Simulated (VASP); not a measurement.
Set up this calculation in VASP 6.6.1, as the native input.

```
Task                   : single point
Functional             : PBE
Potentials or basis    : VASP PAW PBE potentials, release 64 (Sc_sv, Be, Te)
Cutoff                 : 520 eV
k mesh                 : 6 × 6 × 2
Occupations            : gaussian, width 0.1 eV
Spin                   : no spin polarisation
Dipole correction      : no
Further INCAR settings : ALGO = Fast; EDIFF = 1e-07; NBANDS = 33
```

The structure of Sc2BeTe4 lies in POSCAR:

```
Sc2BeTe4
1.0
    5.0998156200      0.0000000000      0.0000000000
   -2.5499078100      4.4165698800      0.0000000000
    0.0000000000      0.0000000000      8.9452893700
Sc Be Te
2 1 4
Direct
    0.3333333300      0.6666666700      0.5000000000
    0.3333333300      0.6666666700      0.0000000000
    0.6666666700      0.3333333300      0.5000000000
    0.6666666700      0.3333333300      0.1861160900
    0.6666666700      0.3333333300      0.8138839100
    0.3333333300      0.6666666700      0.2142884800
    0.3333333300      0.6666666700      0.7857115200
```

The cell was generated, and may not be a known phase.

These files were run (other wordings do the same):

INCAR

```
PREC     = Accurate       # precision mode
ENCUT    = 520            # plane-wave cutoff, eV
EDIFF    = 1E-7           # SCF threshold, eV
ISMEAR   = 0              # smearing method
SIGMA    = 0.1            # smearing width, eV
LREAL    = F              # projectors in reciprocal space
LASPH    = T              # aspherical terms in the spheres
NELM     = 60             # most SCF steps
ALGO     = Fast           # electronic algorithm
ISIF     = 2              # what is computed and relaxed
LWAVE    = F              # write WAVECAR
LCHARG   = F              # write CHGCAR
GGA      = PE             # functional
NBANDS   = 33             # bands
```

KPOINTS

```
Automatic mesh
0
Gamma
  6 6 2
```

Potentials or basis: VASP PAW PBE potentials, release 64 (Sc_sv, Be, Te).

Run with:

```sh
$ cat potpaw_PBE.64/Sc_sv/POTCAR potpaw_PBE.64/Be/POTCAR potpaw_PBE.64/Te/POTCAR > POTCAR
$ mpirun -np 1 vasp_std > vasp.out
```

Results of the run:

- Pressure: 31.6 GPa
- Largest force: 21.550 eV/Å
- Band gap on the k mesh: zero (bands 24 and 25 overlap by 0.31 eV)

Caveat: atoms lie so close that the PAW spheres overlap strongly, which falsifies energies and pressures; the stress differs along the axes, from 8 to 80 GPa; semilocal functionals underestimate gaps, and a narrow one can read as zero; spin-orbit coupling is left out, which moves the levels of the heavy elements; forces of over 1 eV/Å act on the atoms, so gaps and moduli don't describe the material at rest.

Run time: 4.1 min on 1 thread of Oxide Virtual Turin-like Processor (shared host), peak memory 0.34 GiB.
